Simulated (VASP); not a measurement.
# Re (P6_3/mmc) in VASP: a series of runs, part 2 of 2

VASP 6.6.1.

### Step 4. Relaxation of shape and atoms at fixed volume, PBEsol (14.99 Å³/atom)

This run uses another cell than the first one, of 14.99 Å³/atom.

INCAR reads:

```
SYSTEM = Re
PREC = Accurate
ENCUT = 600
EDIFF = 1E-6
ISMEAR = 0
SIGMA = 0.1
LREAL = .FALSE.
LASPH = .TRUE.
NELM = 100
ALGO = Normal
ISIF = 4
LWAVE = .FALSE.
LCHARG = .FALSE.
GGA = PS
IBRION = 2
NSW = 50
EDIFFG = -0.01
```

KPOINTS reads:

```
Automatic mesh
0
G
  18 18 10
  0 0 0
```

POSCAR reads:

```
Re
1.0
    2.7775991280      0.0000000000      0.0000000000
   -1.3887995640      2.4054714064      0.0000000000
    0.0000000000      0.0000000000      4.4871967484
Re
2
Direct
    0.3333333333      0.6666666667      0.2500000000
    0.6666666667      0.3333333333      0.7500000000
```

Potentials or basis: VASP PAW PBE potentials, release 64 (Re).

Launch:

```console
cat potpaw_PBE.64/Re/POTCAR > POTCAR
mpirun -np 1 vasp_std > vasp.out
```

OUTCAR:

```text
SYSTEM = Re
   PREC = Accurate
   ENCUT = 600
   EDIFF = 1E-6
   ISMEAR = 0
   LREAL = .FALSE.
   LASPH = .TRUE.
   NELM = 100
   ISIF = 4
   GGA = PS
   IBRION = 2
   NSW = 50
   EDIFFG = -0.01

 ion  position               nearest neighbor table
   1  0.333  0.667  0.250-   2 2.76   2 2.76   2 2.76   2 2.76   2 2.76   2 2.76
   2  0.667  0.333  0.750-   1 2.76   1 2.76   1 2.76   1 2.76   1 2.76   1 2.76

  LATTYP: Found a hexagonal cell.
 ALAT       =     2.7775991280
 C/A-ratio  =     1.6154947282

  Lattice vectors:

 A1 = (   2.7775991280,   0.0000000000,   0.0000000000)
 A2 = (  -1.3887995640,   2.4054714064,   0.0000000000)
 A3 = (   0.0000000000,   0.0000000000,   4.4871967484)

Analysis of symmetry for initial positions (statically):
=====================================================================
 Subroutine PRICEL returns:
 Original cell was already a primitive cell.

 Routine SETGRP: Setting up the symmetry group for a
 hexagonal supercell.

 Subroutine GETGRP returns: Found 24 space group operations
 (whereof 12 operations were pure point group operations)
 out of a pool of 24 trial point group operations.

The static configuration has the point symmetry D_3d.
 The point group associated with its full space group is D_6h.

Analysis of symmetry for dynamics (positions and initial velocities):
=====================================================================
 Subroutine PRICEL returns:
 Original cell was already a primitive cell.
[... 234 lines left out ...]
  ---------------------------------------------------
  ext. energy  EPLUGINS =         0.00000000
  ---------------------------------------------------
  free energy    TOTEN  =       -26.71192952 eV

  energy without entropy =      -26.70350816  energy(sigma->0) =      -26.70771884

 E-fermi :   7.4709     XC(G=0): -13.7180

 val. band max:        7.4692030407   @ k =   0.1667   0.0556   0.1000
 cond. band min:       7.4780372582   @ k =   0.3333   0.1667   0.4000
 fundamental gap:      0.0088342176
 Fermi energy:         7.4708796900

 k-point     1 :       0.0000    0.0000    0.0000
  band No.  band energies     occupation
      1      -2.2797      2.00000
      2       0.9843      2.00000
      3       5.9520      2.00000
      4       5.9520      2.00000
      5       5.9528      2.00000
      6       6.7665      2.00000
      7       6.7665      2.00000
      8       7.6727      0.00431
      9       7.6727      0.00431
     10       8.0661      0.00000
     11      10.7733      0.00000
[... 309 lines left out ...]
 k-point    24 :       0.3889    0.1111    0.0000
  band No.  band energies     occupation
      1       2.0011      2.00000
      2       2.1525      2.00000
      3       2.4827      2.00000
      4       5.2145      2.00000
      5       5.4554      2.00000
      6       6.1377      2.00000
      7       6.8724      2.00000
      8      10.6123      0.00000
      9      11.1937      0.00000
     10      11.4737      0.00000
     11      12.9757      0.00000

 [... further k-points ...]

------------------------ aborting loop because EDIFF is reached ----------------------------------------

  FORCE on cell =-STRESS in cart. coord.  units (eV):
  Direction    XX          YY          ZZ          XY          YZ          ZX
  --------------------------------------------------------------------------------------
  -------------------------------------------------------------------------------------
  Total       -2.0541812     -2.0541812     -2.0446662      0.0000000      0.0000000      0.0000000
  in kB     -109.7752560   -109.7752560   -109.2667750      0.0000000      0.0000000      0.0000000
  external PRESSURE =    -109.6057624 kB  Pullay stress =       0.0000000 kB
[... 17 lines left out ...]
  FREE ENERGIE OF THE ION-ELECTRON SYSTEM (eV)
  ---------------------------------------------------
  free  energy   TOTEN  =       -26.7119295213 eV

  energy  without entropy=      -26.7035081574  energy(sigma->0) =      -26.70771884

 reached required accuracy - stopping structural energy minimisation
```

OSZICAR:

```text
N       E                     dE             d eps       ncg     rms          rms(c)
DAV:   1     0.352040697252E+02    0.35204E+02   -0.73704E+03  8521   0.170E+03
DAV:   2    -0.201881516968E+02   -0.55392E+02   -0.47392E+02  7599   0.329E+02
[... 15 lines left out ...]
   2 F= -.26711924E+02 E0= -.26707703E+02  d E =0.109265E-05
       N       E                     dE             d eps       ncg     rms          rms(c)
DAV:   1    -0.267119371200E+02   -0.13576E-04   -0.64507E-04  7634   0.948E-01    0.137E-02
DAV:   2    -0.267119309650E+02    0.61550E-05   -0.53807E-06  6482   0.388E-02    0.880E-03
DAV:   3    -0.267119294966E+02    0.14684E-05   -0.72204E-06  5563   0.388E-02    0.107E-03
DAV:   4    -0.267119295213E+02   -0.24684E-07   -0.26576E-07  3438   0.204E-02
   3 F= -.26711930E+02 E0= -.26707719E+02  d E =-.482036E-05
```

Run time: 48 s. Hardware: 1 thread of Intel Xeon 6975P-C (Granite Rapids), shared host; peak memory 0.22 GiB.

Results:

* Free energy: -26.7119 eV
* Energy gained by relaxing: 0.0 meV/atom
* Ionic steps: 3
* Pressure after relaxing: -11.0 GPa
* Band gap on the k mesh: zero (bands 7 and 8 overlap by 3.07 eV)

Final structure:
```
Re
1.0
     2.77806    0.00000    0.00000
    -1.38903    2.40587    0.00000
     0.00000    0.00000    4.48572
Re
2
Direct
  0.33333 0.66667 0.25000
  0.66667 0.33333 0.75000
```

Levels at points of the mesh, in eV from the Fermi level:
| k point | band 4 | band 5 | band 6 | band 7 | band 8 | band 9 | band 10 | band 11 |
| --- | --- | --- | --- | --- | --- | --- | --- | --- |
| (0.00, 0.00, 0.00) | -1.52 | -1.52 | -0.70 | -0.70 | 0.20 | 0.20 | 0.60 | 3.30 |
| (0.50, 0.00, 0.00) | -1.87 | -1.72 | -1.33 | -0.57 | 3.88 | 4.27 | 4.40 | 5.92 |
| (0.00, 0.00, 0.50) | -2.31 | -1.65 | -1.65 | -1.65 | -1.65 | 2.50 | 2.50 | 2.50 |
| (0.50, 0.00, 0.50) | -3.97 | 0.41 | 0.41 | 0.90 | 0.90 | 4.18 | 4.19 | 4.68 |

Caveat: the PAW data sets were made with another functional, which shifts forces and pressure a little; spin-orbit coupling is left out, which moves the levels of the heavy elements.

### Step 5. Relaxation of shape and atoms at fixed volume, PBEsol (15.43 Å³/atom)

This run uses another cell than the first one, of 15.43 Å³/atom.

INCAR reads:

```
SYSTEM = Re
PREC     = Accurate       ! precision mode
ENCUT    = 600            ! plane-wave cutoff, eV
EDIFF    = 1E-7           ! SCF threshold, eV
ISMEAR   = 0              ! smearing method
SIGMA    = 0.1            ! smearing width, eV
LREAL    = .FALSE.        ! projectors in reciprocal space
LASPH    = .TRUE.         ! aspherical terms in the spheres
NELM     = 100            ! most SCF steps
ALGO     = Fast           ! electronic algorithm
ISIF     = 4              ! what is computed and relaxed
LWAVE    = .FALSE.        ! write WAVECAR
LCHARG   = .FALSE.        ! write CHGCAR
GGA      = PS             ! functional
IBRION   = 2              ! ionic algorithm
NSW      = 50             ! ionic steps
EDIFFG   = -0.01          ! ionic threshold
```

KPOINTS is that of step 4.

POSCAR reads:

```
Re
1.0
    2.8043084504      0.0000000000      0.0000000000
   -1.4021542252      2.4286023581      0.0000000000
    0.0000000000      0.0000000000      4.5303455179
Re
2
Direct
    0.3333333333      0.6666666667      0.2500000000
    0.6666666667      0.3333333333      0.7500000000
```

Potentials or basis: VASP PAW PBE potentials, release 64 (Re).

Launch:

```console
cat potpaw_PBE.64/Re/POTCAR > POTCAR
mpirun -np 1 vasp_std > vasp.out
```

OUTCAR:

```text
SYSTEM = Re
   PREC = Accurate
   ENCUT = 600
   EDIFF = 1E-7
   ISMEAR = 0
   LREAL = .FALSE.
   LASPH = .TRUE.
   NELM = 100
   ISIF = 4
   GGA = PS
   IBRION = 2
   NSW = 50
   EDIFFG = -0.01

 ion  position               nearest neighbor table
   1  0.333  0.667  0.250-   2 2.78   2 2.78   2 2.78   2 2.78   2 2.78   2 2.78
   2  0.667  0.333  0.750-   1 2.78   1 2.78   1 2.78   1 2.78   1 2.78   1 2.78

  LATTYP: Found a hexagonal cell.
 ALAT       =     2.8043084504
 C/A-ratio  =     1.6154947282

  Lattice vectors:

 A1 = (   2.8043084504,   0.0000000000,   0.0000000000)
 A2 = (  -1.4021542252,   2.4286023581,   0.0000000000)
 A3 = (   0.0000000000,   0.0000000000,   4.5303455179)

Analysis of symmetry for initial positions (statically):
=====================================================================
 Subroutine PRICEL returns:
 Original cell was already a primitive cell.

 Routine SETGRP: Setting up the symmetry group for a
 hexagonal supercell.

 Subroutine GETGRP returns: Found 24 space group operations
 (whereof 12 operations were pure point group operations)
 out of a pool of 24 trial point group operations.

The static configuration has the point symmetry D_3d.
 The point group associated with its full space group is D_6h.

Analysis of symmetry for dynamics (positions and initial velocities):
=====================================================================
 Subroutine PRICEL returns:
 Original cell was already a primitive cell.

 Routine SETGRP: Setting up the symmetry group for a
 hexagonal supercell.

 Subroutine GETGRP returns: Found 24 space group operations
 (whereof 12 operations were pure point group operations)
 out of a pool of 24 trial point group operations.

The dynamic configuration has the point symmetry D_3d.
 The point group associated with its full space group is D_6h.

 Subroutine INISYM returns: Found 24 space group operations
 (whereof 12 operations are pure point group operations),
 and found     1 'primitive' translations

----------------------------------------------------------------------------------------

                                     Primitive cell

  volume of cell :      30.8541

  direct lattice vectors                    reciprocal lattice vectors
     2.804308450  0.000000000  0.000000000     0.356594154  0.205879731  0.000000000
    -1.402154225  2.428602358  0.000000000     0.000000000  0.411759462  0.000000000
     0.000000000  0.000000000  4.530345518     0.000000000  0.000000000  0.220733716

  length of vectors
     2.804308450  2.804308450  4.530345518     0.411759462  0.411759462  0.220733716

  position of ions in fractional coordinates (direct lattice)
     0.333333333  0.666666667  0.250000000
     0.666666667  0.333333333  0.750000000

  ion indices of the primitive-cell ions
   primitive index   ion index
                 1           1
                 2           2

----------------------------------------------------------------------------------------

 KPOINTS: Automatic mesh

Automatic generation of k-mesh.
 Grid dimensions read from file:
 generate k-points for:   18   18   10

 Generating k-lattice:

[... 52 lines left out ...]
   PREC   = accura    normal or accurate (medium, high low for compatibility)
   ISTART =      0    job   : 0-new  1-cont  2-samecut
   ICHARG =      2    charge: 1-file 2-atom 10-const
   ISPIN  =      1    spin polarized calculation?
   LNONCOLLINEAR =      F non collinear calculations
   LSORBIT =      F    spin-orbit coupling
   LASPH  =      T    aspherical Exc in radial PAW
   ENCUT  =  600.0 eV  44.10 Ry    6.64 a.u.   5.60  5.60  9.05*2*pi/ulx,y,z
   NELM   =    100;   NELMIN=  2; NELMDL= -5     # of ELM steps
   EDIFF  = 0.1E-06   stopping-criterion for ELM
   LREAL  =      F    real-space projection
   EDIFFG = -.1E-01   stopping-criterion for IOM
   NSW    =     50    number of steps for IOM
   IBRION =      2    ionic relax: 0-MD 1-quasi-New 2-CG
   NFREE  =      1    steps in history (QN), initial steepest desc. (CG)
   ISIF   =      4    stress and relaxation
   ISYM   =      2    0-nonsym 1-usesym 2-fastsym
   POTIM  = 0.5000    time-step for ionic-motion
   TEBEG  =    0.0;   TEEND  =   0.0 temperature during run
   PSTRESS=    0.0 pullay stress
   NELECT =      14.0000    total number of electrons
   NUPDOWN=      -1.0000    fix difference up-down
   EMIN   =  10.00;   EMAX   =-10.00  energy-range for DOS
   EFERMI =   0.00;   METHOD = LEGACY
   ISMEAR =     0;   SIGMA  =   0.10  broadening in eV -4-tet -1-fermi 0-gaus
   EFERMI_NEDOS =   21; number of points for ismear=-14 and -15
   IALGO  =     68    algorithm
   IMIX   =      4    mixing-type and parameters
     AMIX     =   0.40;   BMIX     =  1.00
     AMIX_MAG =   1.60;   BMIX_MAG =  1.00
  volume/ion in A,a.u.               =      15.43       104.11
  Fermi-wavevector in a.u.,A,eV,Ry     =   1.257997  2.377270 21.531994  1.582557
  Thomas-Fermi vector in A             =   2.391629
   LORBIT       =      0    0 simple, 1 ext, 2 COOP (PROOUT), +10 PAW based schemes
   GGA     = PS    functional components
   LHFCALC =     F    Hartree Fock is set to
   AEXX    =    0.0000 exact exchange contribution
   IVDW    =     0    specifies the selected vdW correction
   LEPSILON=     F    determine dielectric tensor
   LRPA    =     F    only Hartree local field effects (RPA)
 conjugate gradient relaxation of ions
 non-spin polarized calculation
 RMM-DIIS sequential band-by-band and
 Gauss-broadening in eV      SIGMA  =   0.10
  energy-cutoff  :      600.00
  volume of cell :       30.85
 maximum number of plane-waves:      1050
 NGX is ok and might be reduce to    24

--------------------------------------- Ionic step        1  -------------------------------------------

 number of electron      14.0000000 magnetization

 Free energy of the ion-electron system (eV)
  ---------------------------------------------------
  ext. energy  EPLUGINS =         0.00000000
  ---------------------------------------------------
  free energy    TOTEN  =       -26.62598445 eV

  energy without entropy =      -26.61732267  energy(sigma->0) =      -26.62165356

------------------------ aborting loop because EDIFF is reached ----------------------------------------

  FORCE on cell =-STRESS in cart. coord.  units (eV):
  Direction    XX          YY          ZZ          XY          YZ          ZX
  --------------------------------------------------------------------------------------
  -------------------------------------------------------------------------------------
  Total       -3.9020743     -3.9020743     -3.9590606      0.0000000      0.0000000      0.0000000
  in kB     -202.6248017   -202.6248017   -205.5839533      0.0000000      0.0000000      0.0000000
  external PRESSURE =    -203.6111856 kB  Pullay stress =       0.0000000 kB
[... 59 lines left out ...]
--------------------------------------- Ionic step        3  -------------------------------------------

 number of electron      14.0000000 magnetization

 Free energy of the ion-electron system (eV)
  ---------------------------------------------------
  ext. energy  EPLUGINS =         0.00000000
  ---------------------------------------------------
  free energy    TOTEN  =       -26.62599934 eV

  energy without entropy =      -26.61729994  energy(sigma->0) =      -26.62164964

 E-fermi :   7.1263     XC(G=0): -13.5622

 val. band max:        7.1156367086   @ k =   0.3889   0.2222   0.3000
 cond. band min:       7.1291342510   @ k =   0.3333   0.1667   0.4000
 fundamental gap:      0.0134975424
 Fermi energy:         7.1263201838

 k-point     1 :       0.0000    0.0000    0.0000
  band No.  band energies     occupation
      1      -2.4258      2.00000
      2       0.8455      2.00000
      3       5.6782      2.00000
      4       5.6782      2.00000
      5       5.6795      2.00000
      6       6.4560      2.00000
      7       6.4560      2.00000
      8       7.3224      0.00555
      9       7.3224      0.00555
     10       7.6747      0.00000
     11      10.2986      0.00000
[... 309 lines left out ...]
 k-point    24 :       0.3889    0.1111    0.0000
  band No.  band energies     occupation
      1       1.8124      2.00000
      2       2.0050      2.00000
      3       2.3385      2.00000
      4       4.9107      2.00000
      5       5.1983      2.00000
      6       5.8394      2.00000
      7       6.5477      2.00000
      8      10.1393      0.00000
      9      10.6926      0.00000
     10      10.9587      0.00000
     11      12.3951      0.00000

 [... further k-points ...]

------------------------ aborting loop because EDIFF is reached ----------------------------------------

  FORCE on cell =-STRESS in cart. coord.  units (eV):
  Direction    XX          YY          ZZ          XY          YZ          ZX
  --------------------------------------------------------------------------------------
  -------------------------------------------------------------------------------------
  Total       -3.9214717     -3.9214717     -3.9203732      0.0000000      0.0000000      0.0000000
  in kB     -203.6320558   -203.6320558   -203.5750144      0.0000000      0.0000000      0.0000000
  external PRESSURE =    -203.6130420 kB  Pullay stress =       0.0000000 kB
[... 17 lines left out ...]
  FREE ENERGIE OF THE ION-ELECTRON SYSTEM (eV)
  ---------------------------------------------------
  free  energy   TOTEN  =       -26.6259993446 eV

  energy  without entropy=      -26.6172999388  energy(sigma->0) =      -26.62164964

 reached required accuracy - stopping structural energy minimisation
```

It took 62 s on 1 thread of Intel Xeon 6975P-C (Granite Rapids), shared host; peak memory 0.23 GiB.

Results:

```
Free energy               : -26.6260 eV
Energy gained by relaxing : 0.0 meV/atom
Ionic steps               : 3
Pressure after relaxing   : -20.4 GPa
Band gap on the k mesh    : zero (bands 7 and 8 overlap by 2.92 eV)
```

Final structure:
```
CELL_PARAMETERS angstrom
2.80504 0.00000 0.00000
-1.40252 2.42923 0.00000
0.00000 0.00000 4.52799
ATOMIC_POSITIONS crystal
Re 0.33333 0.66667 0.25000
Re 0.66667 0.33333 0.75000
```

Caveat: the PAW data sets were made with another functional, which shifts forces and pressure a little; spin-orbit coupling is left out, which moves the levels of the heavy elements.

### Step 6. Overview

```tsv
task	cell	gap on the mesh (eV)	pressure (GPa)
relaxation of shape and atoms at fixed volume	relaxed from a = 2.723, b = 2.723, c = 4.398 Å, angles 90.0, 90.0, 120.0°, 2 atoms	none	13.2
relaxation of cell and atoms	relaxed from a = 2.761, b = 2.761, c = 4.458 Å, angles 90.0, 90.0, 120.0°, 2 atoms	none	0.0
relaxation of shape and atoms at fixed volume	relaxed from a = 2.778, b = 2.778, c = 4.487 Å, angles 90.0, 90.0, 120.0°, 2 atoms	none	-11.0
relaxation of shape and atoms at fixed volume	relaxed from a = 2.804, b = 2.804, c = 4.530 Å, angles 90.0, 90.0, 120.0°, 2 atoms	none	-20.4
```

Alike in all rows: level PBEsol; potentials or basis VASP PAW PBE potentials, release 64 (Re); no spin polarisation; k mesh 18 × 18 × 10; cutoff (eV) 600; smearing gaussian 0.1 eV.

Caveats: the PAW data sets were made with another functional, which shifts forces and pressure a little; spin-orbit coupling is left out, which moves the levels of the heavy elements.

Absolute energies hang on the potentials; compare differences alone.
